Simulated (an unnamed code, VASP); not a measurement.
Ti2O: VASP beside the unnamed code

```
CELL_PARAMETERS angstrom
2.91940 0.00000 0.00000
-1.45970 2.52827 0.00000
0.00000 0.00000 4.71300
ATOMIC_POSITIONS crystal
Ti 0.66667 0.33333 0.27874
Ti 0.33333 0.66667 0.72126
O 0.00000 0.00000 0.00000
```

Alike in both runs: task single point; functional r2SCAN; k mesh 18 × 18 × 10; occupations fermi-dirac, width 0.3 eV; no spin polarisation.

|  | VASP | unnamed code |
| --- | --- | --- |
| version | VASP 6.6.1 | unnamed code |
| potentials or method | VASP PAW PBE potentials, release 64 (Ti_sv, O) | scalar-relativistic, plane waves, PAW |
| plane-wave cutoff (eV) | 660 | 500 |
| valence electrons in the cell | 30 | 30 |

The unnamed code gave:

* gap on the k mesh at the Fermi level (eV): none
* pressure (GPa): 10.0
* traceless stress, the component that is largest in VASP (GPa): 5.89
* rms of the force components (eV/Å): 0.570

Which values does VASP return?

gap on the k mesh at the Fermi level (eV): none; pressure (GPa): 10.9; traceless stress, the component that is largest in VASP (GPa): 5.92; rms of the force components (eV/Å): 0.548.

VASP's potentials were made for PBE, not for r2SCAN. Atom by atom the forces differ by 0.022 eV/Å (rms over components). A gap of «none» marks a metal or a gap that the smearing closes.

Time and hardware:

|  | VASP | unnamed code |
| --- | --- | --- |
| wall time | not given | 67 s |
| run on | 1 core | 1 thread |
| processor | Intel Xeon Platinum 8488C (Sapphire Rapids) | Intel Xeon at 2.5 GHz (Skylake/Cascade Lake) |
| launch command | `mpirun -np 1 vasp_std > vasp.out` | `dft run input.yaml --threads 1 --pin off --max-ram 2560MiB --backend cpu --events-out ev --progress --plain --runs-dir out` |

Each time is that of a single run on a host shared with other jobs, which can slow it. A time includes anything else that the run computed. The unnamed code was a development build. These times show the scale of the cost.
